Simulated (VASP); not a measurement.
# BaBr (Fm-3m) in VASP: single point with PBE

Aim: the single point of BaBr with PBE.

All numbers are computed with VASP 6.6.1; they aren't measurements. Logs are shortened: lines on timing, memory, paths and dates and some standing lists are left out, and cuts for length are marked.

## 1. The cell of the first run

Symmetry: Fm-3m, No. 225, cubic system. The conventional cell has a = 6.424 Å, b = 6.424 Å, c = 6.424 Å, α = 90.00°, β = 90.00°, γ = 90.00°. Ba (site symmetry m-3m) has 6 Br at 3.21 Å within 4.2 Å. Br (site symmetry m-3m) has 6 Ba at 3.21 Å within 4.2 Å.

## 2. Single point, PBE

INCAR reads:

```
PREC     = Accurate       # precision mode
ENCUT    = 500            # plane-wave cutoff, eV
EDIFF    = 1E-6           # SCF threshold, eV
ISMEAR   = -1             # smearing method
SIGMA    = 0.01           # smearing width, eV
LREAL    = F              # projectors in reciprocal space
LASPH    = T              # aspherical terms in the spheres
NELM     = 120            # most SCF steps
ALGO     = Normal         # electronic algorithm
ISIF     = 2              # what is computed and relaxed
LWAVE    = F              # write WAVECAR
LCHARG   = T              # write CHGCAR
GGA      = PE             # functional
LELF     = T              # ELF
LVHAR    = T            
NBANDS   = 16             # bands
GGA_COMPAT= F
```

KPOINTS reads:

```
regular mesh
0
Gamma
  5 5 5
```

POSCAR reads:

```
BaBr
1.0
    0.0000000000      3.2121380000      3.2121380000
    3.2121380000      0.0000000000      3.2121380000
    3.2121380000      3.2121380000      0.0000000000
Ba Br
1 1
Direct
    0.0000000000      0.0000000000      0.0000000000
    0.5000000000      0.5000000000      0.5000000000
```

Potentials or basis: VASP PAW PBE potentials, release 64 (Ba_sv, Br).

Command:

```sh
> cat potpaw_PBE.64/Ba_sv/POTCAR potpaw_PBE.64/Br/POTCAR > POTCAR
> mpirun -np 1 vasp_std > vasp.out
```

OUTCAR:

```text
PREC = Accurate
   ENCUT = 500
   EDIFF = 1E-6
   ISMEAR = -1
   LREAL = F
   LASPH = T
   NELM = 120
   ISIF = 2
   GGA = PE

 ion  position               nearest neighbor table
   1  0.000  0.000  0.000-   2 3.21   2 3.21   2 3.21   2 3.21   2 3.21   2 3.21
   2  0.500  0.500  0.500-   1 3.21   1 3.21   1 3.21   1 3.21   1 3.21   1 3.21

  LATTYP: Found a face centered cubic cell.
 ALAT       =     6.4242760000

  Lattice vectors:

 A1 = (   0.0000000000,   3.2121380000,   3.2121380000)
 A2 = (   3.2121380000,   0.0000000000,   3.2121380000)
 A3 = (   3.2121380000,   3.2121380000,   0.0000000000)

Analysis of symmetry for initial positions (statically):
=====================================================================
 Subroutine PRICEL returns:
 Original cell was already a primitive cell.

 Routine SETGRP: Setting up the symmetry group for a
 face centered cubic supercell.

 Subroutine GETGRP returns: Found 48 space group operations
 (whereof 48 operations were pure point group operations)
 out of a pool of 48 trial point group operations.

The static configuration has the point symmetry O_h .

Analysis of symmetry for dynamics (positions and initial velocities):
=====================================================================
 Subroutine PRICEL returns:
 Original cell was already a primitive cell.

 Routine SETGRP: Setting up the symmetry group for a
 face centered cubic supercell.

 Subroutine GETGRP returns: Found 48 space group operations
 (whereof 48 operations were pure point group operations)
 out of a pool of 48 trial point group operations.

The dynamic configuration has the point symmetry O_h .

 Subroutine INISYM returns: Found 48 space group operations
 (whereof 48 operations are pure point group operations),
 and found     1 'primitive' translations

----------------------------------------------------------------------------------------

                                     Primitive cell

  volume of cell :      66.2846

  direct lattice vectors                    reciprocal lattice vectors
     0.000000000  3.212138000  3.212138000    -0.155659564  0.155659564  0.155659564
     3.212138000  0.000000000  3.212138000     0.155659564 -0.155659564  0.155659564
     3.212138000  3.212138000  0.000000000     0.155659564  0.155659564 -0.155659564

  length of vectors
     4.542649124  4.542649124  4.542649124     0.269610273  0.269610273  0.269610273

  position of ions in fractional coordinates (direct lattice)
     0.000000000  0.000000000  0.000000000
     0.500000000  0.500000000  0.500000000

  ion indices of the primitive-cell ions
   primitive index   ion index
                 1           1
                 2           2

----------------------------------------------------------------------------------------

 KPOINTS: regular mesh

Automatic generation of k-mesh.
 Grid dimensions read from file:
 generate k-points for:    5    5    5

 Generating k-lattice:

  Cartesian coordinates                     Fractional coordinates (reciprocal lattice)
    -0.031131913  0.031131913  0.031131913     0.200000000  0.000000000  0.000000000
     0.031131913 -0.031131913  0.031131913     0.000000000  0.200000000  0.000000000
     0.031131913  0.031131913 -0.031131913     0.000000000  0.000000000  0.200000000

  Length of vectors
     0.053922055  0.053922055  0.053922055

  Shift w.r.t. Gamma in fractional coordinates (k-lattice)
     0.000000000  0.000000000  0.000000000

 Subroutine IBZKPT returns following result:
 ===========================================

 Found     10 irreducible k-points:

 Following reciprocal coordinates:
            Coordinates               Weight
  0.000000  0.000000  0.000000      1.000000
  0.200000  0.000000  0.000000      8.000000
  0.400000  0.000000  0.000000      8.000000
  0.200000  0.200000  0.000000      6.000000
  0.400000  0.200000  0.000000     24.000000
 -0.400000  0.200000  0.000000     24.000000
 -0.200000  0.200000  0.000000     12.000000
  0.400000  0.400000  0.000000      6.000000
 -0.400000  0.400000  0.000000     12.000000
 -0.400000  0.400000  0.200000     24.000000
   k-points           NKPTS =     10   k-points in BZ     NKDIM =     10   number of bands    NBANDS=     16
   number of dos      NEDOS =    301   number of ions     NIONS =      2
   total plane-waves  NPLWV =  46656
   dimension x,y,z NGX =    36 NGY =   36 NGZ =   36
   dimension x,y,z NGXF=    72 NGYF=   72 NGZF=   72
   ions per type =               1   1
   NGX,Y,Z   is equivalent  to a cutoff of  13.17, 13.17, 13.17 a.u.
   NGXF,Y,Z  is equivalent  to a cutoff of  26.35, 26.35, 26.35 a.u.
 SYSTEM =  unknown system
   PREC   = accura    normal or accurate (medium, high low for compatibility)
   ISTART =      0    job   : 0-new  1-cont  2-samecut
   ICHARG =      2    charge: 1-file 2-atom 10-const
   ISPIN  =      1    spin polarized calculation?
   LNONCOLLINEAR =      F non collinear calculations
   LSORBIT =      F    spin-orbit coupling
   LASPH  =      T    aspherical Exc in radial PAW
   ENCUT  =  500.0 eV  36.75 Ry    6.06 a.u.   8.28  8.28  8.28*2*pi/ulx,y,z
   NELM   =    120;   NELMIN=  2; NELMDL= -5     # of ELM steps
   EDIFF  = 0.1E-05   stopping-criterion for ELM
   LREAL  =      F    real-space projection
   EDIFFG = 0.1E-04   stopping-criterion for IOM
   NSW    =      0    number of steps for IOM
   IBRION =     -1    ionic relax: 0-MD 1-quasi-New 2-CG
   NFREE  =      0    steps in history (QN), initial steepest desc. (CG)
   ISIF   =      2    stress and relaxation
   ISYM   =      2    0-nonsym 1-usesym 2-fastsym
   POTIM  = 0.5000    time-step for ionic-motion
   TEBEG  =    0.0;   TEEND  =   0.0 temperature during run
   PSTRESS=    0.0 pullay stress
   NELECT =      17.0000    total number of electrons
   NUPDOWN=      -1.0000    fix difference up-down
   EMIN   =  10.00;   EMAX   =-10.00  energy-range for DOS
   EFERMI =   0.00;   METHOD = LEGACY
   ISMEAR =    -1;   SIGMA  =   0.01  broadening in eV -4-tet -1-fermi 0-gaus
   EFERMI_NEDOS =   21; number of points for ismear=-14 and -15
   IALGO  =     38    algorithm
   IMIX   =      4    mixing-type and parameters
     AMIX     =   0.40;   BMIX     =  1.00
     AMIX_MAG =   1.60;   BMIX_MAG =  1.00
  volume/ion in A,a.u.               =      33.14       223.66
  Fermi-wavevector in a.u.,A,eV,Ry     =   1.040128  1.965558 14.719695  1.081867
  Thomas-Fermi vector in A             =   2.174690
   LORBIT       =      0    0 simple, 1 ext, 2 COOP (PROOUT), +10 PAW based schemes
   GGA     = PE    functional components
   LHFCALC =     F    Hartree Fock is set to
   AEXX    =    0.0000 exact exchange contribution
   IVDW    =     0    specifies the selected vdW correction
   LEPSILON=     F    determine dielectric tensor
   LRPA    =     F    only Hartree local field effects (RPA)
 non-spin polarized calculation
  energy-cutoff  :      500.00
  volume of cell :       66.28
 maximum number of plane-waves:      1694
 NGX is ok and might be reduce to    36

 number of electron      17.0000002 magnetization

 Free energy of the ion-electron system (eV)
  ---------------------------------------------------
  ext. energy  EPLUGINS =         0.00000000
  ---------------------------------------------------
  free energy    TOTEN  =        -6.55780593 eV

  energy without entropy =       -6.55517432  energy(sigma->0) =       -6.55649012

 E-fermi :   4.8833     XC(G=0):  -8.9496

 val. band max:        4.8807962179   @ k =  -0.4000   0.4000   0.2000
 cond. band min:       5.1957338279   @ k =   0.2000   0.2000   0.0000
 fundamental gap:      0.3149376099
 Fermi energy:         4.8833093622

 k-point     1 :       0.0000    0.0000    0.0000
  band No.  band energies     occupation
      1     -24.2430      2.00000
      2     -12.8584      2.00000
      3      -9.3771      2.00000
      4      -9.3771      2.00000
      5      -9.3771      2.00000
      6      -0.4596      2.00000
[... 8 lines left out ...]
     15       9.7452      0.00000
     16      16.3284      0.00000

 k-point     2 :       0.2000    0.0000    0.0000
  band No.  band energies     occupation
      1     -24.2251      2.00000
      2     -12.9783      2.00000
      3      -9.3839      2.00000
      4      -9.3839      2.00000
      5      -9.2787      2.00000
      6      -1.0811      2.00000
[... 8 lines left out ...]
     15      11.2517      0.00000
     16      13.6670      0.00000

 k-point     3 :       0.4000    0.0000    0.0000
  band No.  band energies     occupation
      1     -24.1958      2.00000
      2     -13.1604      2.00000
      3      -9.3943      2.00000
      4      -9.3943      2.00000
      5      -9.1310      2.00000
      6      -1.8240      2.00000
[... 8 lines left out ...]
     15      11.1988      0.00000
     16      11.1988      0.00000

 k-point     4 :       0.2000    0.2000    0.0000
  band No.  band energies     occupation
      1     -24.2195      2.00000
      2     -12.9627      2.00000
      3      -9.4518      2.00000
      4      -9.4518      2.00000
      5      -9.2707      2.00000
      6      -1.3761      2.00000
[... 8 lines left out ...]
     15      11.6580      0.00000
     16      13.4966      0.00000

 k-point     5 :       0.4000    0.2000    0.0000
  band No.  band energies     occupation
      1     -24.1947      2.00000
      2     -13.0408      2.00000
      3      -9.4994      2.00000
      4      -9.4822      2.00000
      5      -9.3350      2.00000
      6      -1.4663      2.00000
[... 8 lines left out ...]
     15      10.9299      0.00000
     16      11.5080      0.00000

 k-point     6 :      -0.4000    0.2000    0.0000
  band No.  band energies     occupation
      1     -24.1849      2.00000
      2     -13.1000      2.00000
      3      -9.6033      2.00000
      4      -9.4342      2.00000
      5      -9.2392      2.00000
      6      -1.6254      2.00000
[... 8 lines left out ...]
     15      10.4492      0.00000
     16      11.3956      0.00000

 k-point     7 :      -0.2000    0.2000    0.0000
  band No.  band energies     occupation
      1     -24.2037      2.00000
      2     -13.0623      2.00000
      3      -9.5414      2.00000
      4      -9.3725      2.00000
      5      -9.1912      2.00000
      6      -1.5889      2.00000
[... 8 lines left out ...]
     15      11.2121      0.00000
     16      12.4586      0.00000

 k-point     8 :       0.4000    0.4000    0.0000
  band No.  band energies     occupation
      1     -24.1832      2.00000
      2     -12.8926      2.00000
      3      -9.7587      2.00000
      4      -9.5718      2.00000
      5      -9.5718      2.00000
      6      -0.9560      2.00000
[... 8 lines left out ...]
     15       9.8852      0.00000
     16      12.2773      0.00000

 k-point     9 :      -0.4000    0.4000    0.0000
  band No.  band energies     occupation
      1     -24.1771      2.00000
      2     -12.9298      2.00000
      3      -9.8592      2.00000
      4      -9.5436      2.00000
      5      -9.4753      2.00000
      6      -0.9411      2.00000
[... 8 lines left out ...]
     15      10.7904      0.00000
     16      12.7336      0.00000

 k-point    10 :      -0.4000    0.4000    0.2000
  band No.  band energies     occupation
      1     -24.1801      2.00000
      2     -12.9960      2.00000
      3      -9.6839      2.00000
      4      -9.6750      2.00000
      5      -9.2902      2.00000
      6      -1.3417      2.00000
[... 8 lines left out ...]
     15      10.7806      0.00000
     16      11.7853      0.00000

------------------------ aborting loop because EDIFF is reached ----------------------------------------

  FORCE on cell =-STRESS in cart. coord.  units (eV):
  Direction    XX          YY          ZZ          XY          YZ          ZX
  --------------------------------------------------------------------------------------
  -------------------------------------------------------------------------------------
  Total        1.4259431      1.4259431      1.4259431      0.0000000      0.0000000      0.0000000
  in kB       34.4667394     34.4667394     34.4667394      0.0000000      0.0000000      0.0000000
  external PRESSURE =      34.4667394 kB  Pullay stress =       0.0000000 kB

 VOLUME and BASIS-vectors are now :
 -----------------------------------------------------------------------------
  energy-cutoff  :      500.00
  volume of cell :       66.28
      direct lattice vectors                 reciprocal lattice vectors
     0.000000000  3.212138000  3.212138000    -0.155659564  0.155659564  0.155659564
     3.212138000  0.000000000  3.212138000     0.155659564 -0.155659564  0.155659564
     3.212138000  3.212138000  0.000000000     0.155659564  0.155659564 -0.155659564

 POSITION                                       TOTAL-FORCE (eV/Angst)
 -----------------------------------------------------------------------------------
      0.00000      0.00000      0.00000         0.000000      0.000000      0.000000
      3.21214      3.21214      3.21214        -0.000000     -0.000000     -0.000000
 -----------------------------------------------------------------------------------
    total drift:                                0.000000      0.000000      0.000000

  FREE ENERGIE OF THE ION-ELECTRON SYSTEM (eV)
  ---------------------------------------------------
  free  energy   TOTEN  =        -6.5578059265 eV

  energy  without entropy=       -6.5551743200  energy(sigma->0) =       -6.55649012
```

Run time: 25 s. Hardware: 1 thread of Intel Xeon (Emerald Rapids), shared host; peak memory 0.2 GiB.

What came out:

```yaml
Free_energy: -6.5578 eV
Pressure: 3.4 GPa
Band_gap_on_the_k_mesh: zero (an odd number of electrons rules out a gap without spin polarisation)
```

Caveat: the cell stands under pressure; spin-orbit coupling is left out, which moves the levels of the heavy elements; an odd number of electrons without spin polarisation forces a metal; a magnetic or distorted state may lie lower.

The gap in the log of VASP goes by the Fermi energy; the results here count the filled bands.